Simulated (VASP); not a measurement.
Here is a VASP 6.6.1 calculation.

File INCAR:

```
SYSTEM = Pd
  ALGO = Normal
  DIPOL = 0.5 0.5 0.500
  EDIFF = 1E-6
  EDIFFG = -0.01
  ENCUT = 520
  IBRION = 2
  IDIPOL = 3
  ISIF = 2
  ISMEAR = -1
  LASPH = .True.
  LCHARG = .False.
  LDIPOL = .True.
  LREAL = .False.
  LWAVE = .False.
  NELM = 60
  NSW = 60
  PREC = Accurate
  SIGMA = 0.1
```

The input KPOINTS:

```
k-points
0
Gamma
  12 7 1
  0 0 0
```

File POSCAR:

```
Pd
1.0
    2.7018300615      0.0000000000      0.0000000000
    0.0000000000      4.5040055083      0.0000000000
    0.0000000000      0.0000000000     16.7800000000
Pd
2
Direct
    0.7500000000      0.7500000000      0.4767595008
    0.2500000000      0.2500000000      0.5232404992
```

Potentials or basis: VASP PAW LDA potentials, release 64 (Pd).

The run is started by

```bash
$ cat potpaw_LDA.64/Pd/POTCAR > POTCAR
$ mpirun -np 1 vasp_std > vasp.out
```

(1) Estimate the band gap on the k mesh.

(2) Estimate the energy gained by relaxing.

Results:

(1) zero (bands 10 and 11 overlap by 0.80 eV).

(2) 57.9 meV/atom.

Time and hardware: the LDA relaxation behind this (2 atoms in its input) took 6.6 min on one MPI rank of Intel Xeon 8481C. The host was shared, so the time is rough.
